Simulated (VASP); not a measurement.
# FeCo (Pm-3m) in VASP: further runs

The runs below take FeCo through single point, with PBE.

Everything below comes from runs of VASP 6.6.1. Logs are shortened: lines on timing, memory, paths and dates and some standing lists are left out, and cuts for length are marked.

## 1. The cell of the first run

Symmetry: Pm-3m, No. 221, cubic system. The conventional cell has a = 2.723 Å, b = 2.723 Å, c = 2.723 Å, α = 90.00°, β = 90.00°, γ = 90.00°. Within 3.1 Å of Fe (site symmetry m-3m) lie 8 Co at 2.36 Å and 6 Fe at 2.72 Å. Co (site symmetry m-3m) has 8 Fe at 2.36 Å and 6 Co at 2.72 Å within 3.1 Å.

## 2. Single point, PBE (10.10 Å³/atom)

INCAR

```
PREC = Accurate
ENCUT = 690
EDIFF = 1E-6
ISMEAR = 0
SIGMA = 0.05
LREAL = False
LASPH = True
NELM = 120
ALGO = Normal
ISIF = 2
LWAVE = False
LCHARG = False
GGA = PE
NBANDS = 24
GGA_COMPAT = False
```

KPOINTS

```
regular mesh
0
Gamma
  16 16 16
```

POSCAR

```
FeCo
1.0
    2.7231936910      0.0000000000      0.0000000000
    0.0000000000      2.7231936910      0.0000000000
    0.0000000000      0.0000000000      2.7231936910
Fe Co
1 1
Direct
    0.5000000000      0.5000000000      0.5000000000
    0.0000000000      0.0000000000      0.0000000000
```

Potentials or basis: VASP PAW PBE potentials, release 64 (Fe_sv, Co_sv).

Command:

```
$ cat potpaw_PBE.64/Fe_sv/POTCAR potpaw_PBE.64/Co_sv/POTCAR > POTCAR
$ mpirun -np 1 vasp_std > vasp.out
```

OUTCAR:

```text
PREC = Accurate
   ENCUT = 690
   EDIFF = 1E-6
   ISMEAR = 0
   LREAL = False
   LASPH = True
   NELM = 120
   ISIF = 2
   GGA = PE

 ion  position               nearest neighbor table
   1  0.500  0.500  0.500-   2 2.36   2 2.36   2 2.36   2 2.36   2 2.36   2 2.36   2 2.36   2 2.36

   2  0.000  0.000  0.000-   1 2.36   1 2.36   1 2.36   1 2.36   1 2.36   1 2.36   1 2.36   1 2.36

  LATTYP: Found a simple cubic cell.
 ALAT       =     2.7231936910

  Lattice vectors:

 A1 = (   2.7231936910,   0.0000000000,   0.0000000000)
 A2 = (   0.0000000000,   2.7231936910,   0.0000000000)
 A3 = (   0.0000000000,   0.0000000000,   2.7231936910)

Analysis of symmetry for initial positions (statically):
=====================================================================
 Subroutine PRICEL returns:
 Original cell was already a primitive cell.

 Routine SETGRP: Setting up the symmetry group for a
 simple cubic supercell.

 Subroutine GETGRP returns: Found 48 space group operations
 (whereof 48 operations were pure point group operations)
 out of a pool of 48 trial point group operations.

The static configuration has the point symmetry O_h .

Analysis of symmetry for dynamics (positions and initial velocities):
=====================================================================
 Subroutine PRICEL returns:
 Original cell was already a primitive cell.

 Routine SETGRP: Setting up the symmetry group for a
 simple cubic supercell.

 Subroutine GETGRP returns: Found 48 space group operations
 (whereof 48 operations were pure point group operations)
 out of a pool of 48 trial point group operations.

The dynamic configuration has the point symmetry O_h .

 Subroutine INISYM returns: Found 48 space group operations
 (whereof 48 operations are pure point group operations),
 and found     1 'primitive' translations

----------------------------------------------------------------------------------------

                                     Primitive cell

  volume of cell :      20.1946

  direct lattice vectors                    reciprocal lattice vectors
     2.723193691  0.000000000  0.000000000     0.367215892  0.000000000  0.000000000
     0.000000000  2.723193691  0.000000000     0.000000000  0.367215892  0.000000000
     0.000000000  0.000000000  2.723193691     0.000000000  0.000000000  0.367215892

  length of vectors
     2.723193691  2.723193691  2.723193691     0.367215892  0.367215892  0.367215892

  position of ions in fractional coordinates (direct lattice)
     0.500000000  0.500000000  0.500000000
     0.000000000  0.000000000  0.000000000

  ion indices of the primitive-cell ions
   primitive index   ion index
                 1           1
                 2           2

----------------------------------------------------------------------------------------

 KPOINTS: regular mesh

Automatic generation of k-mesh.
 Grid dimensions read from file:
 generate k-points for:   16   16   16

 Generating k-lattice:

  Cartesian coordinates                     Fractional coordinates (reciprocal lattice)
     0.022950993  0.000000000  0.000000000     0.062500000  0.000000000  0.000000000
     0.000000000  0.022950993  0.000000000     0.000000000  0.062500000  0.000000000
     0.000000000  0.000000000  0.022950993     0.000000000  0.000000000  0.062500000

  Length of vectors
     0.022950993  0.022950993  0.022950993

  Shift w.r.t. Gamma in fractional coordinates (k-lattice)
     0.000000000  0.000000000  0.000000000

 Subroutine IBZKPT returns following result:
 ===========================================

 Found    165 irreducible k-points:

 Following reciprocal coordinates:
            Coordinates               Weight
  0.000000  0.000000  0.000000      1.000000
  0.062500  0.000000  0.000000      6.000000
  0.125000  0.000000  0.000000      6.000000
  0.187500  0.000000  0.000000      6.000000
  0.250000  0.000000  0.000000      6.000000
  0.312500  0.000000  0.000000      6.000000
[... 16 lines left out ...]
  0.437500  0.125000  0.000000     24.000000
  0.500000  0.125000  0.000000     12.000000
 [... further k-points ...]
   k-points           NKPTS =    165   k-points in BZ     NKDIM =    165   number of bands    NBANDS=     24
   number of dos      NEDOS =    301   number of ions     NIONS =      2
   total plane-waves  NPLWV =  13824
   dimension x,y,z NGX =    24 NGY =   24 NGZ =   24
   dimension x,y,z NGXF=    48 NGYF=   48 NGZF=   48
   ions per type =               1   1
   NGX,Y,Z   is equivalent  to a cutoff of  14.65, 14.65, 14.65 a.u.
   NGXF,Y,Z  is equivalent  to a cutoff of  29.30, 29.30, 29.30 a.u.
 SYSTEM =  unknown system
   PREC   = accura    normal or accurate (medium, high low for compatibility)
   ISTART =      0    job   : 0-new  1-cont  2-samecut
   ICHARG =      2    charge: 1-file 2-atom 10-const
   ISPIN  =      1    spin polarized calculation?
   LNONCOLLINEAR =      F non collinear calculations
   LSORBIT =      F    spin-orbit coupling
   LASPH  =      T    aspherical Exc in radial PAW
   ENCUT  =  690.0 eV  50.71 Ry    7.12 a.u.   5.83  5.83  5.83*2*pi/ulx,y,z
   NELM   =    120;   NELMIN=  2; NELMDL= -5     # of ELM steps
   EDIFF  = 0.1E-05   stopping-criterion for ELM
   LREAL  =      F    real-space projection
[... 7 lines left out ...]
   TEBEG  =    0.0;   TEEND  =   0.0 temperature during run
   PSTRESS=    0.0 pullay stress
   NELECT =      33.0000    total number of electrons
   NUPDOWN=      -1.0000    fix difference up-down
   EMIN   =  10.00;   EMAX   =-10.00  energy-range for DOS
   EFERMI =   0.00;   METHOD = LEGACY
   ISMEAR =     0;   SIGMA  =   0.05  broadening in eV -4-tet -1-fermi 0-gaus
   EFERMI_NEDOS =   21; number of points for ismear=-14 and -15
   IALGO  =     38    algorithm
   IMIX   =      4    mixing-type and parameters
     AMIX     =   0.40;   BMIX     =  1.00
     AMIX_MAG =   1.60;   BMIX_MAG =  1.00
  volume/ion in A,a.u.               =      10.10        68.14
  Fermi-wavevector in a.u.,A,eV,Ry     =   1.928269  3.643900 50.589471  3.718221
  Thomas-Fermi vector in A             =   2.960995
   LORBIT       =      0    0 simple, 1 ext, 2 COOP (PROOUT), +10 PAW based schemes
   GGA     = PE    functional components
   LHFCALC =     F    Hartree Fock is set to
   AEXX    =    0.0000 exact exchange contribution
   IVDW    =     0    specifies the selected vdW correction
   LEPSILON=     F    determine dielectric tensor
   LRPA    =     F    only Hartree local field effects (RPA)
 non-spin polarized calculation
 Gauss-broadening in eV      SIGMA  =   0.05
  energy-cutoff  :      690.00
  volume of cell :       20.19
 maximum number of plane-waves:       855
 NGX is ok and might be reduce to    24
   NGX = 11   NGY = 11   NGZ = 11

 number of electron      33.0000019 magnetization

 Free energy of the ion-electron system (eV)
  ---------------------------------------------------
  ext. energy  EPLUGINS =         0.00000000
  ---------------------------------------------------
  free energy    TOTEN  =       -14.50064900 eV

  energy without entropy =      -14.49135359  energy(sigma->0) =      -14.49600129

 E-fermi :  13.6290     XC(G=0): -14.4322

 val. band max:       13.6267238684   @ k =   0.3125   0.1875   0.1875
 cond. band min:      13.6300146922   @ k =   0.5000   0.3750   0.1875
 fundamental gap:      0.0032908239
 Fermi energy:        13.6290372872

 k-point     1 :       0.0000    0.0000    0.0000
  band No.  band energies     occupation
      1     -81.4041      2.00000
      2     -73.4312      2.00000
      3     -44.6635      2.00000
      4     -44.6635      2.00000
      5     -44.6635      2.00000
      6     -39.4433      2.00000
[... 16 lines left out ...]
     23      30.7001      0.00000
     24      30.7001      0.00000

 k-point     2 :       0.0625    0.0000    0.0000
  band No.  band energies     occupation
      1     -81.4038      2.00000
      2     -73.4308      2.00000
      3     -44.6657      2.00000
      4     -44.6629      2.00000
      5     -44.6629      2.00000
      6     -39.4475      2.00000
[... 16 lines left out ...]
     23      30.7185      0.00000
     24      31.1325      0.00000

 k-point     3 :       0.1250    0.0000    0.0000
  band No.  band energies     occupation
      1     -81.4031      2.00000
      2     -73.4300      2.00000
      3     -44.6725      2.00000
      4     -44.6618      2.00000
      5     -44.6618      2.00000
      6     -39.4601      2.00000
[... 16 lines left out ...]
     23      30.7749      0.00000
     24      31.9649      0.00000

 k-point     4 :       0.1875    0.0000    0.0000
  band No.  band energies     occupation
      1     -81.4021      2.00000
      2     -73.4286      2.00000
      3     -44.6826      2.00000
      4     -44.6599      2.00000
      5     -44.6599      2.00000
      6     -39.4789      2.00000
[... 16 lines left out ...]
     23      30.8730      0.00000
     24      32.6487      0.00000

 k-point     5 :       0.2500    0.0000    0.0000
  band No.  band energies     occupation
      1     -81.4008      2.00000
      2     -73.4271      2.00000
      3     -44.6944      2.00000
      4     -44.6576      2.00000
      5     -44.6576      2.00000
      6     -39.5008      2.00000
[... 16 lines left out ...]
     23      31.0189      0.00000
     24      33.1003      0.00000

 k-point     6 :       0.3125    0.0000    0.0000
  band No.  band energies     occupation
      1     -81.3996      2.00000
      2     -73.4255      2.00000
      3     -44.7065      2.00000
      4     -44.6556      2.00000
      5     -44.6556      2.00000
      6     -39.5231      2.00000
[... 16 lines left out ...]
     23      31.2202      0.00000
     24      33.4514      0.00000
[... 379 lines left out ...]
 k-point    21 :       0.3125    0.1250    0.0000
  band No.  band energies     occupation
      1     -81.3988      2.00000
      2     -73.4242      2.00000
      3     -44.7067      2.00000
      4     -44.6664      2.00000
      5     -44.6547      2.00000
      6     -39.5205      2.00000
[... 16 lines left out ...]
     23      31.9878      0.00000
     24      32.4742      0.00000

 k-point    22 :       0.3750    0.1250    0.0000
  band No.  band energies     occupation
      1     -81.3977      2.00000
      2     -73.4228      2.00000
      3     -44.7171      2.00000
      4     -44.6651      2.00000
      5     -44.6530      2.00000
      6     -39.5385      2.00000
[... 16 lines left out ...]
     23      31.1680      0.00000
     24      32.3649      0.00000

 k-point    23 :       0.4375    0.1250    0.0000
  band No.  band energies     occupation
      1     -81.3971      2.00000
      2     -73.4219      2.00000
      3     -44.7240      2.00000
      4     -44.6643      2.00000
      5     -44.6519      2.00000
      6     -39.5503      2.00000
[... 16 lines left out ...]
     23      31.0202      0.00000
     24      32.7716      0.00000

 k-point    24 :       0.5000    0.1250    0.0000
  band No.  band energies     occupation
      1     -81.3968      2.00000
      2     -73.4216      2.00000
      3     -44.7265      2.00000
      4     -44.6641      2.00000
      5     -44.6516      2.00000
      6     -39.5545      2.00000
[... 16 lines left out ...]
     23      32.3472      0.00000
     24      32.6143      0.00000

 [... further k-points ...]
[... 5 lines left out ...]
  --------------------------------------------------------------------------------------
  -------------------------------------------------------------------------------------
  Total        1.2244906      1.2244906      1.2244906      0.0000000      0.0000000      0.0000000
  in kB       97.1472354     97.1472354     97.1472354      0.0000000      0.0000000      0.0000000
  external PRESSURE =      97.1472354 kB  Pullay stress =       0.0000000 kB

 VOLUME and BASIS-vectors are now :
 -----------------------------------------------------------------------------
  energy-cutoff  :      690.00
  volume of cell :       20.19
      direct lattice vectors                 reciprocal lattice vectors
     2.723193691  0.000000000  0.000000000     0.367215892  0.000000000  0.000000000
     0.000000000  2.723193691  0.000000000     0.000000000  0.367215892  0.000000000
     0.000000000  0.000000000  2.723193691     0.000000000  0.000000000  0.367215892

 POSITION                                       TOTAL-FORCE (eV/Angst)
 -----------------------------------------------------------------------------------
      1.36160      1.36160      1.36160         0.000000      0.000000      0.000000
      0.00000      0.00000      0.00000         0.000000      0.000000      0.000000
 -----------------------------------------------------------------------------------
    total drift:                                0.000000      0.000000     -0.000000

  FREE ENERGIE OF THE ION-ELECTRON SYSTEM (eV)
  ---------------------------------------------------
  free  energy   TOTEN  =       -14.5006489995 eV

  energy  without entropy=      -14.4913535867  energy(sigma->0) =      -14.49600129
```

It took 42 s on 1 thread of Intel Xeon Platinum 8488C (Sapphire Rapids), shared host; peak memory 0.23 GiB.

Results:

```yaml
Free_energy: -14.5006 eV
Pressure: 9.7 GPa
Band_gap_on_the_k_mesh: zero (an odd number of electrons rules out a gap without spin polarisation)
```

Levels at points of the mesh, in eV from the Fermi level:
```tsv
k point	band 12	band 13	band 14	band 15	band 16	band 17	band 18	band 19	band 20	band 21
(0.00, 0.00, 0.00)	-1.92	-1.92	-1.92	-0.15	-0.15	0.94	0.94	0.94	10.65	10.65
(0.50, 0.00, 0.00)	-2.42	-1.61	-1.61	-1.27	-1.27	-0.78	-0.28	0.82	1.41	18.41
(0.50, 0.50, 0.00)	-3.21	-0.28	-0.17	-0.09	0.36	0.36	0.38	1.24	1.24	8.46
(0.50, 0.50, 0.50)	-3.13	-3.13	-3.13	-0.13	-0.13	0.42	0.42	9.44	9.44	9.44
```

Caveat: the cell stands under pressure; the run has no spin polarisation.

(Continued in part 2 of 2.)
